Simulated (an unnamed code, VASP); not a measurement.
## W: VASP beside the unnamed code

Contents of POSCAR:

```
W
1.0
    0.0000000000      1.9691000000      1.9691000000
    2.0300000000     -0.0609000000      2.0300000000
    2.0300000000      2.0300000000     -0.0609000000
W
1
Direct
    0.0000000000      0.0000000000      0.0000000000
```

INCAR.step1

```
PREC     = Accurate       # precision mode
ENCUT    = 520            # plane-wave cutoff, eV
ISMEAR   = 0              # smearing method
SIGMA    = 0.15           # smearing width, eV
LREAL    = F              # projectors in reciprocal space
LASPH    = T              # aspherical terms in the spheres
NELM     = 80             # most SCF steps
NBANDS   = 13             # bands
GGA      = PE             # functional
ALGO     = Normal         # electronic algorithm
EDIFF    = 1E-4           # SCF threshold, eV
LWAVE    = T              # write WAVECAR
LCHARG   = F              # write CHGCAR
```

INCAR.step2

```
PREC     = Accurate       # precision mode
ENCUT    = 520            # plane-wave cutoff, eV
EDIFF    = 1E-6           # SCF threshold, eV
ISMEAR   = 0              # smearing method
SIGMA    = 0.15           # smearing width, eV
LREAL    = F              # projectors in reciprocal space
LASPH    = T              # aspherical terms in the spheres
NELM     = 80             # most SCF steps
ALGO     = Normal         # electronic algorithm
ISIF     = 2              # what is computed and relaxed
LWAVE    = F              # write WAVECAR
LCHARG   = F              # write CHGCAR
METAGGA  = R2SCAN         # meta-GGA
LMIXTAU  = T            
NBANDS   = 13             # bands
ISTART   = 1
```

File KPOINTS:

```
Automatic mesh
0
Gamma
  20 20 20
```

Input for the unnamed code:

```yaml
crystal:
  lattice:
    - [0.0, 1.9691, 1.9691]
    - [2.03, -0.0609, 2.03]
    - [2.03, 2.03, -0.0609]
  atoms:
    - { symbol: W, position: [0.0, 0.0, 0.0] }
basis:
  ecutwfc: 500
kpoints:
  mp_grid: { grid: [20, 20, 20] }
hamiltonian:
  xc: r2scan
scf:
  occupations: { method: gaussian, width: 0.15 }
output:
  forces: true
  stress: true
  eigenvalues: true
```

Change from the starting cell: strain -0.0600 x Voigt [0, 0, 0, 1, 0, 0], atoms carried along.

Alike in both runs: task single point; functional r2SCAN; k mesh 20 × 20 × 20; occupations gaussian, width 0.15 eV; no spin polarisation.

|  | VASP | unnamed code |
| --- | --- | --- |
| version | VASP 6.6.1 | unnamed code |
| potentials or method | VASP PAW PBE potentials, release 64 (W_sv) | scalar-relativistic, plane waves, PAW |
| plane-wave cutoff (eV) | 520 | 500 |
| valence electrons in the cell | 14 | 14 |

```tsv
	VASP	unnamed code	unnamed code less VASP
gap on the k mesh at the Fermi level (eV)	none	none	-
pressure (GPa)	-7.1	-8.0	-0.97
traceless stress, the component that is largest in VASP (GPa)	-6.43	-6.37	+0.066
```

VASP's potentials were made for PBE, not for r2SCAN. A gap of «none» marks a metal or a gap that the smearing closes. The functional is the same, so the differences come from potentials, cutoffs and numerics.

Neither program's run includes spin-orbit coupling.

Cost of the runs:

- unnamed code: 13 s of wall time on 1 thread of an Intel Xeon 6975P-C (Granite Rapids), started by `dft run input.yaml --threads 1 --pin off --max-ram 2560MiB --backend cpu --events-out ev --progress --plain --runs-dir out`.

Each time is that of a single run on a host shared with other jobs, which can slow it. A run may also have computed things that aren't shown. The unnamed code was a development build. These times show the scale of the cost.
